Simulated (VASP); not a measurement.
# MnAl3 (Fm-3m) in VASP: settings compared

The runs below take MnAl3 through single point, relaxation of cell and atoms, with PBEsol, r2SCAN.

Program: VASP 6.6.1. These are calculated values, not measurements. Logs are shortened: lines on timing, memory, paths and dates and some standing lists are left out, and cuts for length are marked.

### 1 The cell of the first run

Symmetry: Fm-3m, No. 225, cubic system. Conventional cell: a = 6.016 Å, b = 6.016 Å, c = 6.016 Å, α = 90.00°, β = 90.00°, γ = 90.00°. Within 3.4 Å of Al (site symmetry -43m) lie 10 Al at 2.60 to 3.01 Å and 4 Mn at 2.60 Å. Al (site symmetry m-3m) has 8 Al at 2.60 Å and 6 Mn at 3.01 Å within 3.4 Å. Within 3.4 Å of Mn (site symmetry m-3m) lie 14 Al at 2.60 to 3.01 Å.

### 2 Single point, PBEsol

The input, INCAR:

```
SYSTEM = MnAl3
PREC = Accurate
ENCUT = 520
EDIFF = 1E-6
ISMEAR = 0
SIGMA = 0.1
LREAL = .FALSE.
LASPH = .TRUE.
NELM = 60
ALGO = Normal
ISIF = 2
LWAVE = .FALSE.
LCHARG = .FALSE.
GGA = PS
NBANDS = 19
```

The input, KPOINTS:

```
regular mesh
0
G
  12 12 12
  0 0 0
```

The input, POSCAR:

```
MnAl3
1.0
    0.0000000000      3.0078250317      3.0078250317
    3.0078250317      0.0000000000      3.0078250317
    3.0078250317      3.0078250317      0.0000000000
Al Mn
3 1
Direct
    0.2500000000      0.2500000000      0.2500000000
    0.7500000000      0.7500000000      0.7500000000
    0.5000000000      0.5000000000      0.5000000000
    0.0000000000      0.0000000000      0.0000000000
```

Potentials or basis: VASP PAW PBE potentials, release 64 (Al, Mn_pv).

The run is started by

```
cat potpaw_PBE.64/Al/POTCAR potpaw_PBE.64/Mn_pv/POTCAR > POTCAR
mpirun -np 1 vasp_std > vasp.out
```

OUTCAR:

```text
SYSTEM = MnAl3
   PREC = Accurate
   ENCUT = 520
   EDIFF = 1E-6
   ISMEAR = 0
   LREAL = .FALSE.
   LASPH = .TRUE.
   NELM = 60
   ISIF = 2
   GGA = PS

 ion  position               nearest neighbor table
   1  0.250  0.250  0.250-   3 2.60   4 2.60   4 2.60   4 2.60   4 2.60   3 2.60   3 2.60   3 2.60
                             2 3.01   2 3.01   2 3.01   2 3.01   2 3.01   2 3.01
   2  0.750  0.750  0.750-   3 2.60   4 2.60   3 2.60   3 2.60   3 2.60   4 2.60   4 2.60   4 2.60
                             1 3.01   1 3.01   1 3.01   1 3.01   1 3.01   1 3.01
   3  0.500  0.500  0.500-   1 2.60   2 2.60   1 2.60   1 2.60   1 2.60   2 2.60   2 2.60   2 2.60
                             4 3.01   4 3.01   4 3.01   4 3.01   4 3.01   4 3.01
   4  0.000  0.000  0.000-   1 2.60   2 2.60   2 2.60   2 2.60   2 2.60   1 2.60   1 2.60   1 2.60
                             3 3.01   3 3.01   3 3.01   3 3.01   3 3.01   3 3.01

  LATTYP: Found a face centered cubic cell.
 ALAT       =     6.0156500634

  Lattice vectors:

 A1 = (   0.0000000000,   3.0078250317,   3.0078250317)
 A2 = (   3.0078250317,   0.0000000000,   3.0078250317)
 A3 = (   3.0078250317,   3.0078250317,   0.0000000000)

Analysis of symmetry for initial positions (statically):
=====================================================================
 Subroutine PRICEL returns:
 Original cell was already a primitive cell.

 Routine SETGRP: Setting up the symmetry group for a
 face centered cubic supercell.

 Subroutine GETGRP returns: Found 48 space group operations
 (whereof 48 operations were pure point group operations)
 out of a pool of 48 trial point group operations.

The static configuration has the point symmetry O_h .

Analysis of symmetry for dynamics (positions and initial velocities):
=====================================================================
 Subroutine PRICEL returns:
 Original cell was already a primitive cell.

 Routine SETGRP: Setting up the symmetry group for a
 face centered cubic supercell.

 Subroutine GETGRP returns: Found 48 space group operations
 (whereof 48 operations were pure point group operations)
 out of a pool of 48 trial point group operations.

The dynamic configuration has the point symmetry O_h .

 Subroutine INISYM returns: Found 48 space group operations
 (whereof 48 operations are pure point group operations),
 and found     1 'primitive' translations

----------------------------------------------------------------------------------------

                                     Primitive cell

  volume of cell :      54.4237

  direct lattice vectors                    reciprocal lattice vectors
     0.000000000  3.007825032  3.007825032    -0.166233074  0.166233074  0.166233074
     3.007825032  0.000000000  3.007825032     0.166233074 -0.166233074  0.166233074
     3.007825032  3.007825032  0.000000000     0.166233074  0.166233074 -0.166233074

  length of vectors
     4.253706953  4.253706953  4.253706953     0.287924129  0.287924129  0.287924129

  position of ions in fractional coordinates (direct lattice)
     0.250000000  0.250000000  0.250000000
     0.750000000  0.750000000  0.750000000
     0.500000000  0.500000000  0.500000000
     0.000000000  0.000000000  0.000000000

  ion indices of the primitive-cell ions
   primitive index   ion index
                 1           1
                 2           2
                 3           3
                 4           4

----------------------------------------------------------------------------------------

 KPOINTS: regular mesh

Automatic generation of k-mesh.
 Grid dimensions read from file:
 generate k-points for:   12   12   12

 Generating k-lattice:

  Cartesian coordinates                     Fractional coordinates (reciprocal lattice)
    -0.013852756  0.013852756  0.013852756     0.083333333  0.000000000  0.000000000
     0.013852756 -0.013852756  0.013852756     0.000000000  0.083333333  0.000000000
     0.013852756  0.013852756 -0.013852756     0.000000000  0.000000000  0.083333333

  Length of vectors
     0.023993677  0.023993677  0.023993677

  Shift w.r.t. Gamma in fractional coordinates (k-lattice)
     0.000000000  0.000000000  0.000000000

 Subroutine IBZKPT returns following result:
 ===========================================

 Found     72 irreducible k-points:

 Following reciprocal coordinates:
            Coordinates               Weight
  0.000000  0.000000  0.000000      1.000000
  0.083333  0.000000  0.000000      8.000000
  0.166667  0.000000  0.000000      8.000000
  0.250000  0.000000  0.000000      8.000000
  0.333333  0.000000  0.000000      8.000000
  0.416667  0.000000  0.000000      8.000000
[... 16 lines left out ...]
  0.500000  0.166667  0.000000     24.000000
 -0.416667  0.166667  0.000000     24.000000
 [... further k-points ...]
   k-points           NKPTS =     72   k-points in BZ     NKDIM =     72   number of bands    NBANDS=     19
   number of dos      NEDOS =    301   number of ions     NIONS =      4
   total plane-waves  NPLWV =  32768
   dimension x,y,z NGX =    32 NGY =   32 NGZ =   32
   dimension x,y,z NGXF=    64 NGYF=   64 NGZF=   64
   ions per type =               3   1
   NGX,Y,Z   is equivalent  to a cutoff of  12.51, 12.51, 12.51 a.u.
   NGXF,Y,Z  is equivalent  to a cutoff of  25.01, 25.01, 25.01 a.u.
 SYSTEM =  MnAl3
   PREC   = accura    normal or accurate (medium, high low for compatibility)
   ISTART =      0    job   : 0-new  1-cont  2-samecut
   ICHARG =      2    charge: 1-file 2-atom 10-const
   ISPIN  =      1    spin polarized calculation?
   LNONCOLLINEAR =      F non collinear calculations
   LSORBIT =      F    spin-orbit coupling
   LASPH  =      T    aspherical Exc in radial PAW
   ENCUT  =  520.0 eV  38.22 Ry    6.18 a.u.   7.91  7.91  7.91*2*pi/ulx,y,z
   NELM   =     60;   NELMIN=  2; NELMDL= -5     # of ELM steps
   EDIFF  = 0.1E-05   stopping-criterion for ELM
   LREAL  =      F    real-space projection
   EDIFFG = 0.1E-04   stopping-criterion for IOM
   NSW    =      0    number of steps for IOM
   IBRION =     -1    ionic relax: 0-MD 1-quasi-New 2-CG
   NFREE  =      0    steps in history (QN), initial steepest desc. (CG)
   ISIF   =      2    stress and relaxation
   ISYM   =      2    0-nonsym 1-usesym 2-fastsym
   POTIM  = 0.5000    time-step for ionic-motion
   TEBEG  =    0.0;   TEEND  =   0.0 temperature during run
   PSTRESS=    0.0 pullay stress
   NELECT =      22.0000    total number of electrons
   NUPDOWN=      -1.0000    fix difference up-down
   EMIN   =  10.00;   EMAX   =-10.00  energy-range for DOS
   EFERMI =   0.00;   METHOD = LEGACY
   ISMEAR =     0;   SIGMA  =   0.10  broadening in eV -4-tet -1-fermi 0-gaus
   EFERMI_NEDOS =   21; number of points for ismear=-14 and -15
   IALGO  =     38    algorithm
   IMIX   =      4    mixing-type and parameters
     AMIX     =   0.40;   BMIX     =  1.00
     AMIX_MAG =   1.60;   BMIX_MAG =  1.00
  volume/ion in A,a.u.               =      13.61        91.82
  Fermi-wavevector in a.u.,A,eV,Ry     =   1.210468  2.287452 19.935688  1.465232
  Thomas-Fermi vector in A             =   2.346013
   LORBIT       =      0    0 simple, 1 ext, 2 COOP (PROOUT), +10 PAW based schemes
   GGA     = PS    functional components
   LHFCALC =     F    Hartree Fock is set to
   AEXX    =    0.0000 exact exchange contribution
   IVDW    =     0    specifies the selected vdW correction
   LEPSILON=     F    determine dielectric tensor
   LRPA    =     F    only Hartree local field effects (RPA)
 non-spin polarized calculation
 Gauss-broadening in eV      SIGMA  =   0.10
  energy-cutoff  :      520.00
  volume of cell :       54.42
 maximum number of plane-waves:      1484
   NGX = 15   NGY = 15   NGZ = 15

 number of electron      21.9999988 magnetization

 Free energy of the ion-electron system (eV)
  ---------------------------------------------------
  ext. energy  EPLUGINS =         0.00000000
  ---------------------------------------------------
  free energy    TOTEN  =       -21.58923680 eV

  energy without entropy =      -21.56656608  energy(sigma->0) =      -21.57790144

 E-fermi :   9.3046     XC(G=0): -11.4149

 val. band max:        9.3014330020   @ k =   0.2500   0.2500   0.0000
 cond. band min:       9.3111147019   @ k =  -0.4167   0.1667   0.0833
 fundamental gap:      0.0096816999
 Fermi energy:         9.3046273977

 k-point     1 :       0.0000    0.0000    0.0000
  band No.  band energies     occupation
      1     -37.7486      2.00000
      2     -37.7486      2.00000
      3     -37.7486      2.00000
      4      -2.0181      2.00000
      5       6.7385      2.00000
      6       6.7385      2.00000
[... 11 lines left out ...]
     18      13.7135      0.00000
     19      13.7135      0.00000

 k-point     2 :       0.0833    0.0000    0.0000
  band No.  band energies     occupation
      1     -37.7487      2.00000
      2     -37.7486      2.00000
      3     -37.7486      2.00000
      4      -1.9318      2.00000
      5       6.3856      2.00000
      6       6.7360      2.00000
[... 11 lines left out ...]
     18      13.4513      0.00000
     19      13.8890      0.00000

 k-point     3 :       0.1667    0.0000    0.0000
  band No.  band energies     occupation
      1     -37.7490      2.00000
      2     -37.7486      2.00000
      3     -37.7486      2.00000
      4      -1.6742      2.00000
      5       5.4878      2.00000
      6       6.7030      2.00000
[... 11 lines left out ...]
     18      13.3808      0.00000
     19      14.3496      0.00000

 k-point     4 :       0.2500    0.0000    0.0000
  band No.  band energies     occupation
      1     -37.7494      2.00000
      2     -37.7487      2.00000
      3     -37.7487      2.00000
      4      -1.2489      2.00000
      5       4.3480      2.00000
      6       6.6010      2.00000
[... 11 lines left out ...]
     18      13.7576      0.00000
     19      14.9410      0.00000

 k-point     5 :       0.3333    0.0000    0.0000
  band No.  band energies     occupation
      1     -37.7498      2.00000
      2     -37.7487      2.00000
      3     -37.7487      2.00000
      4      -0.6635      2.00000
      5       3.1718      2.00000
      6       6.4613      2.00000
[... 11 lines left out ...]
     18      14.4626      0.00000
     19      15.8141      0.00000

 k-point     6 :       0.4167    0.0000    0.0000
  band No.  band energies     occupation
      1     -37.7501      2.00000
      2     -37.7488      2.00000
      3     -37.7488      2.00000
      4       0.0639      2.00000
      5       2.0666      2.00000
      6       6.3517      2.00000
[... 11 lines left out ...]
     18      15.3716      0.00000
     19      16.9671      0.00000

 k-point     7 :       0.5000    0.0000    0.0000
  band No.  band energies     occupation
      1     -37.7503      2.00000
      2     -37.7488      2.00000
      3     -37.7488      2.00000
      4       0.7095      2.00000
      5       1.2919      2.00000
      6       6.3115      2.00000
[... 11 lines left out ...]
     18      15.9846      0.00000
     19      17.9790      0.00000

 k-point     8 :       0.0833    0.0833    0.0000
  band No.  band energies     occupation
      1     -37.7487      2.00000
      2     -37.7486      2.00000
      3     -37.7486      2.00000
      4      -1.9031      2.00000
      5       6.5469      2.00000
      6       6.6078      2.00000
[... 256 lines left out ...]
 k-point    20 :       0.2500    0.1667    0.0000
  band No.  band energies     occupation
      1     -37.7493      2.00000
      2     -37.7488      2.00000
      3     -37.7488      2.00000
      4      -1.2487      2.00000
      5       5.2896      2.00000
      6       6.1534      2.00000
[... 11 lines left out ...]
     18      15.3047      0.00000
     19      15.7521      0.00000

 k-point    21 :       0.3333    0.1667    0.0000
  band No.  band energies     occupation
      1     -37.7496      2.00000
      2     -37.7489      2.00000
      3     -37.7489      2.00000
      4      -0.7733      2.00000
      5       4.1741      2.00000
      6       5.7859      2.00000
[... 11 lines left out ...]
     18      15.6822      0.00000
     19      16.5173      0.00000

 k-point    22 :       0.4167    0.1667    0.0000
  band No.  band energies     occupation
      1     -37.7499      2.00000
      2     -37.7490      2.00000
      3     -37.7489      2.00000
      4      -0.1439      2.00000
      5       3.0431      2.00000
      6       5.4562      2.00000
[... 11 lines left out ...]
     18      16.4038      0.00000
     19      17.5315      0.00000

 k-point    23 :       0.5000    0.1667    0.0000
  band No.  band energies     occupation
      1     -37.7501      2.00000
      2     -37.7491      2.00000
      3     -37.7489      2.00000
      4       0.6067      2.00000
      5       2.0073      2.00000
      6       5.1821      2.00000
[... 11 lines left out ...]
     18      16.2359      0.00000
     19      17.6132      0.00000

 k-point    24 :      -0.4167    0.1667    0.0000
  band No.  band energies     occupation
      1     -37.7501      2.00000
      2     -37.7491      2.00000
      3     -37.7489      2.00000
      4       0.8470      2.00000
      5       1.7266      2.00000
      6       4.9846      2.00000
[... 11 lines left out ...]
     18      15.2081      0.00000
     19      16.3877      0.00000

 [... further k-points ...]

------------------------ aborting loop because EDIFF is reached ----------------------------------------

  FORCE on cell =-STRESS in cart. coord.  units (eV):
  Direction    XX          YY          ZZ          XY          YZ          ZX
  --------------------------------------------------------------------------------------
  -------------------------------------------------------------------------------------
  Total       -0.5640547     -0.5640547     -0.5640547      0.0000000      0.0000000      0.0000000
  in kB      -16.6052003    -16.6052003    -16.6052003      0.0000000      0.0000000      0.0000000
  external PRESSURE =     -16.6052003 kB  Pullay stress =       0.0000000 kB

 VOLUME and BASIS-vectors are now :
 -----------------------------------------------------------------------------
  energy-cutoff  :      520.00
  volume of cell :       54.42
      direct lattice vectors                 reciprocal lattice vectors
     0.000000000  3.007825032  3.007825032    -0.166233074  0.166233074  0.166233074
     3.007825032  0.000000000  3.007825032     0.166233074 -0.166233074  0.166233074
     3.007825032  3.007825032  0.000000000     0.166233074  0.166233074 -0.166233074

 POSITION                                       TOTAL-FORCE (eV/Angst)
 -----------------------------------------------------------------------------------
      1.50391      1.50391      1.50391         0.000000     -0.000000     -0.000000
      4.51174      4.51174      4.51174         0.000000      0.000000      0.000000
      3.00783      3.00783      3.00783        -0.000000     -0.000000     -0.000000
      0.00000      0.00000      0.00000        -0.000000     -0.000000     -0.000000
 -----------------------------------------------------------------------------------
    total drift:                                0.000000     -0.000000     -0.000000

  FREE ENERGIE OF THE ION-ELECTRON SYSTEM (eV)
  ---------------------------------------------------
  free  energy   TOTEN  =       -21.5892368032 eV

  energy  without entropy=      -21.5665660840  energy(sigma->0) =      -21.57790144
```

It took 22 s on 1 thread of Intel Xeon 6975P-C (Granite Rapids), shared host; peak memory 0.21 GiB.

What came out:

```yaml
Free_energy: -21.5892 eV
Pressure: -1.7 GPa
Band_gap_on_the_k_mesh: zero (bands 11 and 12 overlap by 1.23 eV)
```

Caveat: the PAW data sets were made with another functional, which shifts forces and pressure a little; the run has no spin polarisation. Spin polarisation is off, so any magnetic state and its effect on volume and gap are missing.

### 3 Single point, r2SCAN

POSCAR is that of step 2.

The input, INCAR.step1:

```
PREC = Accurate
ENCUT = 520
ISMEAR = 0
SIGMA = 0.1
LREAL = False
LASPH = True
NELM = 80
NBANDS = 19
GGA = PE
ALGO = Normal
EDIFF = 1E-4
LWAVE = True
LCHARG = False
```

The input, INCAR.step2:

```
PREC = Accurate
ENCUT = 520
EDIFF = 1E-6
ISMEAR = 0
SIGMA = 0.1
LREAL = False
LASPH = True
NELM = 80
ALGO = Normal
ISIF = 2
LWAVE = False
LCHARG = False
METAGGA = R2SCAN
LMIXTAU = True
NBANDS = 19
ISTART = 1
```

The input, KPOINTS:

```
regular mesh
0
Gamma
  12 12 12
```

Potentials or basis: VASP PAW PBE potentials, release 64 (Al, Mn_pv).

The run is started by

```
cat potpaw_PBE.64/Al/POTCAR potpaw_PBE.64/Mn_pv/POTCAR > POTCAR
cp INCAR.step1 INCAR
mpirun -np 1 vasp_std > vasp.out
cp INCAR.step2 INCAR
mpirun -np 1 vasp_std > vasp.out
```

It took 92 s on 1 thread of Intel Xeon 6975P-C (Granite Rapids), shared host; peak memory 0.22 GiB.

The run converged. Its results:

```yaml
Free_energy: -34.2985 eV
Pressure: -2.3 GPa
Band_gap_on_the_k_mesh: zero (bands 11 and 12 overlap by 1.24 eV)
```

Levels at points of the mesh, in eV from the Fermi level:
```tsv
k point	band 9	band 10	band 11	band 12	band 13	band 14
(0.00, 0.00, 0.00)	-0.90	0.01	0.01	0.01	2.66	3.32
(0.50, 0.00, 0.00)	-0.56	-0.56	-0.43	-0.43	0.32	2.46
(0.50, 0.50, 0.00)	-2.13	-0.56	-0.56	-0.17	1.57	2.35
```

Caveat: the PAW data sets were made with another functional, which shifts forces and pressure a little; the run has no spin polarisation. Spin polarisation is off, so any magnetic state and its effect on volume and gap are missing.

(Part 1 of 2 ends here.)
